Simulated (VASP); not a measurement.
**Al3InN4: single point with PBEsol**

Al3InN4:

```
In Al N
1.0
    -3.17495    0.00000    0.00000
     0.00000    5.51958    0.01934
     1.58748   -2.77751   -5.21674
In Al N
1 3 4
Direct
  0.99628 0.32531 0.99255
  0.50073 0.83681 0.00145
  0.75388 0.42164 0.50775
  0.24280 0.90992 0.48560
  0.79391 0.12463 0.58783
  0.31259 0.65104 0.62518
  0.57534 0.21661 0.15068
  0.06048 0.75004 0.12096
```

This cell differs from its parent crystal: strained cell.

* Program: VASP 6.6.1
* Task: single point
* Functional: PBEsol
* Potentials or basis: VASP PAW PBE potentials, release 64 (In_d, Al, N)
* Cutoff: 600 eV
* k mesh: 10 × 6 × 10
* Occupations: gaussian, width 0.02 eV
* Spin: no spin polarisation
* Dipole correction: no
* Further INCAR settings: ALGO = Normal; EDIFF = 1e-06; NBANDS = 31

```json
{"Pressure": "3.6 GPa", "Largest force": "0.007 eV/Å", "Band gap on the k mesh": "2.26 eV"}
```

Forces in eV/Å, atoms in the order of the input:
```
In   0.000 -0.004 -0.004
Al   0.000  0.001  0.001
Al   0.000  0.003  0.002
Al   0.000 -0.004  0.000
N    0.000  0.001  0.005
N    0.000  0.001 -0.005
N    0.000 -0.004 -0.003
N    0.000  0.006  0.004
```

Stress tensor (GPa, compression positive):
```
4.42 0.00 0.00
0.00 4.33 0.05
0.00 0.05 2.05
```

Levels at points of the mesh, in eV from the valence-band top:
```tsv
k point	band 19	band 20	band 21	band 22	band 23	band 24
(0.00, 0.00, 0.00)	-0.36	-0.28	0.00	2.26	4.22	4.71
(0.50, 0.00, 0.00)	-2.33	-1.56	-1.01	5.16	5.30	5.72
(0.00, 0.50, 0.00)	-1.13	-0.59	-0.30	4.34	4.81	6.07
(0.50, 0.50, 0.00)	-1.54	-1.45	-0.87	4.18	4.35	4.92
(0.00, 0.00, 0.50)	-1.03	-0.43	-0.01	4.25	4.77	5.18
(0.00, 0.50, 0.50)	-1.15	-0.81	-0.21	4.02	4.90	5.97
```

It took 21 min on 1 thread of Intel Xeon 8259CL, on a shared host, peak memory 0.63 GiB.

Caveat: the cell differs from its parent crystal (strained cell); the cell stands under pressure; the PAW data sets were made with another functional, which shifts forces and pressure a little; spin-orbit coupling is left out, which moves the levels of the heavy elements. A k mesh can miss the band edges.
